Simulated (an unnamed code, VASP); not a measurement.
## W3C: VASP beside the unnamed code

```
W C
1.0
     4.24660    0.00000    0.00000
     0.00000    4.24660    0.00000
     0.00000    0.00000    3.11198
W C
3 1
Direct
  0.00000 0.50000 0.50000
  0.50000 0.00000 0.50000
  0.50000 0.50000 0.00000
  0.00000 0.00000 0.00000
```

Alike in both runs: functional PBE; k mesh 12 × 12 × 16; occupations gaussian, width 0.1 eV; no spin polarisation.

The unnamed code relaxed the structure, and its values are those at the end. VASP's run is a single point on that final structure, the one shown.

```csv
,VASP,unnamed code
version,VASP 6.6.1,unnamed code
potentials or method,"VASP PAW PBE potentials, release 64 (W_sv, C)","scalar-relativistic, plane waves, PAW"
plane-wave cutoff (eV),520,420
valence electrons in the cell,46,46
```

|  | VASP | unnamed code | unnamed code less VASP |
| --- | --- | --- | --- |
| gap on the k mesh at the Fermi level (eV) | none | none | - |
| pressure (GPa) | 0.7 | 0.0 | -0.73 |

A gap of «none» marks a metal or a gap that the smearing closes.

Neither program's run includes spin-orbit coupling.

Run times:

- unnamed code: 245 s of wall time on 1 thread (processor not recorded), started by `dft run input.yaml --threads 1 --pin off --max-ram 2560MiB --backend cpu --events-out ev --progress --plain --runs-dir out`.

Each time is that of a single run on a host shared with other jobs, which can slow it. The unnamed code's time covers its whole relaxation, of 5 steps. The unnamed code was a development build. These times show the scale of the cost.
